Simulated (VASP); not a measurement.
# CdGe3 (Pm-3m) in VASP: further runs

CdGe3 is run at these levels: PBE; tasks: relaxation of cell and atoms.

All numbers are computed with VASP 6.6.1; they aren't measurements. Logs are shortened: lines on timing, memory, paths and dates and some standing lists are left out, and cuts for length are marked.

### 1 The cell of the first run

It takes space group Pm-3m (No. 221, cubic). The conventional cell has a = 4.610 Å, b = 4.610 Å, c = 4.610 Å, α = 90.00°, β = 90.00°, γ = 90.00°. Within 4.3 Å of Cd (site symmetry m-3m) lie 12 Ge at 3.26 Å. Within 4.3 Å of Ge (site symmetry 4/mmm) lie 4 Cd at 3.26 Å and 8 Ge at 3.26 Å.

### 2 Relaxation of cell and atoms, PBE

INCAR reads:

```
SYSTEM = CdGe3
PREC = Accurate
ENCUT = 500
EDIFF = 1E-7
ISMEAR = -1
SIGMA = 0.05
LREAL = .False.
LASPH = .True.
NELM = 120
ALGO = Normal
ISIF = 3
LWAVE = .False.
LCHARG = .False.
GGA = PE
IBRION = 2
NSW = 80
EDIFFG = -0.01
GGA_COMPAT = .False.
NELMIN = 4
```

KPOINTS reads:

```
regular mesh
0
Gamma
  4 4 4
  0 0 0
```

POSCAR reads:

```
CdGe3
1.0
    4.6100000000      0.0000000000      0.0000000000
    0.0000000000      4.6100000000      0.0000000000
    0.0000000000      0.0000000000      4.6100000000
Cd Ge
1 3
Direct
    0.0000000000      0.0000000000      0.0000000000
    0.0000000000      0.5000000000      0.5000000000
    0.5000000000      0.0000000000      0.5000000000
    0.5000000000      0.5000000000      0.0000000000
```

Potentials or basis: VASP PAW PBE potentials, release 64 (Cd, Ge_d).

Run with:

```bash
$ cat potpaw_PBE.64/Cd/POTCAR potpaw_PBE.64/Ge_d/POTCAR > POTCAR
$ mpirun -np 1 vasp_std > vasp.out
```

OUTCAR:

```text
SYSTEM = CdGe3
   PREC = Accurate
   ENCUT = 500
   EDIFF = 1E-7
   ISMEAR = -1
   LREAL = .False.
   LASPH = .True.
   NELM = 120
   ISIF = 3
   GGA = PE
   IBRION = 2
   NSW = 80
   EDIFFG = -0.01
   NELMIN = 4

 ion  position               nearest neighbor table
   1  0.000  0.000  0.000-   2 3.26   3 3.26   4 3.26   2 3.26   3 3.26   2 3.26   4 3.26   2 3.26
                             3 3.26   4 3.26   3 3.26   4 3.26
   2  0.000  0.500  0.500-   1 3.26   1 3.26   1 3.26   1 3.26
   3  0.500  0.000  0.500-   1 3.26   1 3.26   1 3.26   1 3.26
   4  0.500  0.500  0.000-   1 3.26   1 3.26   1 3.26   1 3.26

  LATTYP: Found a simple cubic cell.
 ALAT       =     4.6100000000

  Lattice vectors:

 A1 = (   4.6100000000,   0.0000000000,   0.0000000000)
 A2 = (   0.0000000000,   4.6100000000,   0.0000000000)
 A3 = (   0.0000000000,   0.0000000000,   4.6100000000)

Analysis of symmetry for initial positions (statically):
=====================================================================
 Subroutine PRICEL returns:
 Original cell was already a primitive cell.

 Routine SETGRP: Setting up the symmetry group for a
 simple cubic supercell.

 Subroutine GETGRP returns: Found 48 space group operations
 (whereof 48 operations were pure point group operations)
 out of a pool of 48 trial point group operations.

The static configuration has the point symmetry O_h .

Analysis of symmetry for dynamics (positions and initial velocities):
=====================================================================
 Subroutine PRICEL returns:
 Original cell was already a primitive cell.

 Routine SETGRP: Setting up the symmetry group for a
 simple cubic supercell.

 Subroutine GETGRP returns: Found 48 space group operations
 (whereof 48 operations were pure point group operations)
 out of a pool of 48 trial point group operations.

The dynamic configuration has the point symmetry O_h .

 Subroutine INISYM returns: Found 48 space group operations
 (whereof 48 operations are pure point group operations),
 and found     1 'primitive' translations

----------------------------------------------------------------------------------------

                                     Primitive cell

  volume of cell :      97.9722

  direct lattice vectors                    reciprocal lattice vectors
     4.610000000  0.000000000  0.000000000     0.216919740  0.000000000  0.000000000
     0.000000000  4.610000000  0.000000000     0.000000000  0.216919740  0.000000000
     0.000000000  0.000000000  4.610000000     0.000000000  0.000000000  0.216919740

  length of vectors
     4.610000000  4.610000000  4.610000000     0.216919740  0.216919740  0.216919740
[... 55 lines left out ...]
   dimension x,y,z NGX =    36 NGY =   36 NGZ =   36
   dimension x,y,z NGXF=    72 NGYF=   72 NGZF=   72
   ions per type =               1   3
   NGX,Y,Z   is equivalent  to a cutoff of  12.98, 12.98, 12.98 a.u.
   NGXF,Y,Z  is equivalent  to a cutoff of  25.96, 25.96, 25.96 a.u.
 SYSTEM =  CdGe3
   PREC   = accura    normal or accurate (medium, high low for compatibility)
   ISTART =      0    job   : 0-new  1-cont  2-samecut
   ICHARG =      2    charge: 1-file 2-atom 10-const
   ISPIN  =      1    spin polarized calculation?
   LNONCOLLINEAR =      F non collinear calculations
   LSORBIT =      F    spin-orbit coupling
   LASPH  =      T    aspherical Exc in radial PAW
   ENCUT  =  500.0 eV  36.75 Ry    6.06 a.u.   8.41  8.41  8.41*2*pi/ulx,y,z
   NELM   =    120;   NELMIN=  4; NELMDL= -5     # of ELM steps
   EDIFF  = 0.1E-06   stopping-criterion for ELM
   LREAL  =      F    real-space projection
   EDIFFG = -.1E-01   stopping-criterion for IOM
   NSW    =     80    number of steps for IOM
   IBRION =      2    ionic relax: 0-MD 1-quasi-New 2-CG
   NFREE  =      1    steps in history (QN), initial steepest desc. (CG)
   ISIF   =      3    stress and relaxation
   ISYM   =      2    0-nonsym 1-usesym 2-fastsym
   POTIM  = 0.5000    time-step for ionic-motion
   TEBEG  =    0.0;   TEEND  =   0.0 temperature during run
   PSTRESS=    0.0 pullay stress
   NELECT =      54.0000    total number of electrons
   NUPDOWN=      -1.0000    fix difference up-down
   EMIN   =  10.00;   EMAX   =-10.00  energy-range for DOS
   EFERMI =   0.00;   METHOD = LEGACY
   ISMEAR =    -1;   SIGMA  =   0.05  broadening in eV -4-tet -1-fermi 0-gaus
   EFERMI_NEDOS =   21; number of points for ismear=-14 and -15
   IALGO  =     38    algorithm
   IMIX   =      4    mixing-type and parameters
     AMIX     =   0.40;   BMIX     =  1.00
     AMIX_MAG =   1.60;   BMIX_MAG =  1.00
  volume/ion in A,a.u.               =      24.49       165.29
  Fermi-wavevector in a.u.,A,eV,Ry     =   1.342266  2.536514 24.513307  1.801677
  Thomas-Fermi vector in A             =   2.470433
   LORBIT       =      0    0 simple, 1 ext, 2 COOP (PROOUT), +10 PAW based schemes
   GGA     = PE    functional components
   LHFCALC =     F    Hartree Fock is set to
   AEXX    =    0.0000 exact exchange contribution
   IVDW    =     0    specifies the selected vdW correction
   LEPSILON=     F    determine dielectric tensor
   LRPA    =     F    only Hartree local field effects (RPA)
 conjugate gradient relaxation of ions
 non-spin polarized calculation
  energy-cutoff  :      500.00
  volume of cell :       97.97
 maximum number of plane-waves:      2517
 NGX is ok and might be reduce to    36

--------------------------------------- Ionic step        1  -------------------------------------------

 number of electron      53.9999970 magnetization

 Free energy of the ion-electron system (eV)
  ---------------------------------------------------
  ext. energy  EPLUGINS =         0.00000000
  ---------------------------------------------------
  free energy    TOTEN  =       -12.82806800 eV

  energy without entropy =      -12.81665216  energy(sigma->0) =      -12.82236008

 E-fermi :   3.5585     XC(G=0): -10.1334

 val. band max:        3.3171052130   @ k =   0.5000   0.2500   0.0000
 cond. band min:       3.6391837862   @ k =   0.5000   0.5000   0.0000
 fundamental gap:      0.3220785732
 Fermi energy:         3.5584729933

 k-point     1 :       0.0000    0.0000    0.0000
  band No.  band energies     occupation
      1     -21.0436      2.00000
      2     -21.0436      2.00000
      3     -21.0436      2.00000
      4     -21.0330      2.00000
      5     -21.0307      2.00000
      6     -21.0307      2.00000
[... 414 lines left out ...]
--------------------------------------- Ionic step        3  -------------------------------------------

 number of electron      54.0000044 magnetization

 Free energy of the ion-electron system (eV)
  ---------------------------------------------------
  ext. energy  EPLUGINS =         0.00000000
  ---------------------------------------------------
  free energy    TOTEN  =       -13.21537738 eV

  energy without entropy =      -13.18242222  energy(sigma->0) =      -13.19889980

 E-fermi :   5.0008     XC(G=0): -10.9632

 val. band max:        4.9754802194   @ k =   0.5000   0.2500   0.0000
 cond. band min:       5.2860148201   @ k =   0.5000   0.5000   0.0000
 fundamental gap:      0.3105346007
 Fermi energy:         5.0008280387

 k-point     1 :       0.0000    0.0000    0.0000
  band No.  band energies     occupation
      1     -19.5549      2.00000
      2     -19.5549      2.00000
      3     -19.5549      2.00000
      4     -19.5420      2.00000
      5     -19.5252      2.00000
      6     -19.5252      2.00000
[... 370 lines left out ...]
  FREE ENERGIE OF THE ION-ELECTRON SYSTEM (eV)
  ---------------------------------------------------
  free  energy   TOTEN  =       -13.2153773764 eV

  energy  without entropy=      -13.1824222208  energy(sigma->0) =      -13.19889980

 reached required accuracy - stopping structural energy minimisation
```

CONTCAR:

```text
CdGe3
   1.00000000000000
     4.3524886770169013   -0.0000000000000000    0.0000000000000000
     0.0000000000000000    4.3524886770169013    0.0000000000000000
    -0.0000000000000000    0.0000000000000000    4.3524886770169013
  Cd              Ge
     1     3
Direct
     0.0000000000000000    0.0000000000000000    0.0000000000000000
     0.0000000000000000    0.5000000000000000    0.5000000000000000
     0.5000000000000000    0.0000000000000000    0.5000000000000000
     0.5000000000000000    0.5000000000000000    0.0000000000000000

  0.00000000E+00  0.00000000E+00  0.00000000E+00
  0.00000000E+00  0.00000000E+00  0.00000000E+00
  0.00000000E+00  0.00000000E+00  0.00000000E+00
  0.00000000E+00  0.00000000E+00  0.00000000E+00
```

It took 1.9 min on 1 thread of Intel Xeon 8481C, shared host; peak memory 0.22 GiB.

What came out:

| Property | Result |
| --- | --- |
| Free energy | -13.2154 eV |
| Relaxed volume | 20.61 Å³/atom |
| Relaxed cell | a = 4.352 Å, b = 4.352 Å, c = 4.352 Å, α = 90.00°, β = 90.00°, γ = 90.00° |
| Space group after relaxing (to 0.1 Å) | Pm-3m (No. 221) |
| Energy gained by relaxing | 96.8 meV/atom |
| Ionic steps | 3 |
| Pressure after relaxing | -0.1 GPa |
| Band gap on the k mesh | zero (bands 27 and 28 overlap by 3.74 eV) |

The path:
```tsv
step	energy change (eV)	largest force (eV/Å)	pressure (GPa)	volume (Å³)
1	0.0000	0.0000	-7.04	97.97
2	-0.3849	0.0000	-0.70	83.49
3	-0.3873	0.0000	-0.06	82.45
```

Final structure:
```xyz
4
Lattice="4.3525 0.0000 0.0000 0.0000 4.3525 0.0000 0.0000 0.0000 4.3525" Properties=species:S:1:pos:R:3 pbc="T T T"
Cd    0.0000    0.0000    0.0000
Ge    0.0000    2.1762    2.1762
Ge    2.1762    0.0000    2.1762
Ge    2.1762    2.1762    0.0000
```

Levels at points of the mesh, in eV from the Fermi level:
| k point | band 25 | band 26 | band 27 | band 28 | band 29 | band 30 |
| --- | --- | --- | --- | --- | --- | --- |
| (0.00, 0.00, 0.00) | -3.19 | -3.19 | -0.72 | 2.58 | 2.58 | 2.58 |
| (0.50, 0.00, 0.00) | -1.28 | -1.28 | -0.59 | -0.59 | 0.78 | 0.78 |
| (0.50, 0.50, 0.00) | -0.57 | 0.29 | 0.29 | 0.30 | 0.89 | 0.89 |
| (0.50, 0.50, 0.50) | -4.17 | -4.17 | -4.17 | -2.36 | 6.40 | 6.40 |

Caveat: the volume moved by over 15 % at a fixed basis, so the end points are rough.

### 3 Relaxation of cell and atoms, PBE

This run uses another cell than the first one, of 20.53 Å³/atom.

INCAR reads:

```
SYSTEM = CdGe3
ALGO = Normal
EDIFF = 1E-7
EDIFFG = -0.01
ENCUT = 500
GGA = PE
GGA_COMPAT = .FALSE.
IBRION = 2
ISIF = 3
ISMEAR = -1
LASPH = .TRUE.
LCHARG = .FALSE.
LREAL = .FALSE.
LWAVE = .FALSE.
NELM = 120
NELMIN = 4
NSW = 80
PREC = Accurate
SIGMA = 0.05
```

KPOINTS reads:

```
k-points
0
G
  4 4 4
  0 0 0
```

POSCAR reads:

```
CdGe3
1.0
    4.3462792952      0.0000000000      0.0000000000
    0.0000000000      4.3462792952      0.0000000000
    0.0000000000      0.0000000000      4.3462792952
Cd Ge
1 3
Direct
    0.0000000000      0.0000000000      0.0000000000
    0.0000000000      0.5000000000      0.5000000000
    0.5000000000      0.0000000000      0.5000000000
    0.5000000000      0.5000000000      0.0000000000
```

Potentials or basis: VASP PAW PBE potentials, release 64 (Cd, Ge_d).

Run with:

```bash
$ cat potpaw_PBE.64/Cd/POTCAR potpaw_PBE.64/Ge_d/POTCAR > POTCAR
$ mpirun -np 1 vasp_std > vasp.out
```

OUTCAR:

```text
SYSTEM = CdGe3
   EDIFF = 1E-7
   EDIFFG = -0.01
   ENCUT = 500
   GGA = PE
   IBRION = 2
   ISIF = 3
   ISMEAR = -1
   LASPH = .TRUE.
   LREAL = .FALSE.
   NELM = 120
   NELMIN = 4
   NSW = 80
   PREC = Accurate

 ion  position               nearest neighbor table
   1  0.000  0.000  0.000-   2 3.07   3 3.07   4 3.07   2 3.07   3 3.07   2 3.07   4 3.07   2 3.07
                             3 3.07   4 3.07   3 3.07   4 3.07
[... 585 lines left out ...]
  Direction    XX          YY          ZZ          XY          YZ          ZX
  --------------------------------------------------------------------------------------
  -------------------------------------------------------------------------------------
  Total       -0.0345041     -0.0345041     -0.0345041      0.0000000      0.0000000      0.0000000
  in kB       -0.6719553     -0.6719553     -0.6719553      0.0000000      0.0000000      0.0000000
  external PRESSURE =      -0.6719553 kB  Pullay stress =       0.0000000 kB

 VOLUME and BASIS-vectors are now :
 -----------------------------------------------------------------------------
  energy-cutoff  :      500.00
  volume of cell :       82.27
      direct lattice vectors                 reciprocal lattice vectors
     4.349243662 -0.000000000 -0.000000000     0.229925035 -0.000000000  0.000000000
     0.000000000  4.349243662  0.000000000     0.000000000  0.229925035 -0.000000000
    -0.000000000  0.000000000  4.349243662     0.000000000 -0.000000000  0.229925035

 POSITION                                       TOTAL-FORCE (eV/Angst)
 -----------------------------------------------------------------------------------
      0.00000      0.00000      0.00000         0.000000     -0.000000      0.000000
      0.00000      2.17462      2.17462        -0.000000      0.000000      0.000000
      2.17462      0.00000      2.17462         0.000000      0.000000      0.000000
      2.17462      2.17462     -0.00000         0.000000     -0.000000      0.000000
 -----------------------------------------------------------------------------------
    total drift:                                0.000000     -0.000000     -0.000000

  FREE ENERGIE OF THE ION-ELECTRON SYSTEM (eV)
  ---------------------------------------------------
  free  energy   TOTEN  =       -13.2118147015 eV

  energy  without entropy=      -13.1786731482  energy(sigma->0) =      -13.19524392

 reached required accuracy - stopping structural energy minimisation
```

OSZICAR:

```text
N       E                     dE             d eps       ncg     rms          rms(c)
DAV:   1     0.514904983147E+03    0.51490E+03   -0.26535E+04   744   0.442E+03
DAV:   2     0.707223039194E+02   -0.44418E+03   -0.43382E+03   640   0.960E+02
DAV:   3    -0.943519835469E+01   -0.80158E+02   -0.79690E+02   728   0.221E+02
[... 15 lines left out ...]
DAV:   3    -0.132118986369E+02    0.45888E-03   -0.76522E-04   784   0.335E-01    0.771E-02
DAV:   4    -0.132118168940E+02    0.81743E-04   -0.10154E-04   688   0.946E-02    0.172E-02
DAV:   5    -0.132118158969E+02    0.99719E-06   -0.19881E-05   728   0.421E-02    0.823E-03
DAV:   6    -0.132118147620E+02    0.11348E-05   -0.32508E-06   760   0.234E-02    0.343E-03
DAV:   7    -0.132118147015E+02    0.60503E-07   -0.78930E-07   592   0.115E-02
   2 F= -.13211815E+02 E0= -.13195244E+02  d E =-.485460E-04
```

Run time: 24 s. Hardware: 1 thread of Intel Xeon 8481C, shared host; peak memory 0.18 GiB.

What came out:

| Quantity | Value |
| --- | --- |
| Free energy | -13.2118 eV |
| Relaxed volume | 20.57 Å³/atom |
| Relaxed cell | a = 4.349 Å, b = 4.349 Å, c = 4.349 Å, α = 90.00°, β = 90.00°, γ = 90.00° |
| Space group after relaxing (to 0.1 Å) | Pm-3m (No. 221) |
| Energy gained by relaxing | 0.0 meV/atom |
| Ionic steps | 2 |
| Pressure after relaxing | -0.1 GPa |
| Band gap on the k mesh | zero (bands 27 and 28 overlap by 3.75 eV) |

Final structure:
```
CELL_PARAMETERS angstrom
4.34924 0.00000 0.00000
0.00000 4.34924 0.00000
0.00000 0.00000 4.34924
ATOMIC_POSITIONS crystal
Cd 0.00000 0.00000 0.00000
Ge 0.00000 0.50000 0.50000
Ge 0.50000 0.00000 0.50000
Ge 0.50000 0.50000 0.00000
```

Caveat: the k points lie up to 0.36 Å⁻¹ apart in the final cell, too coarse for converged energies and pressures of a metal.

The gap in the log of VASP goes by the Fermi energy; the results here count the filled bands.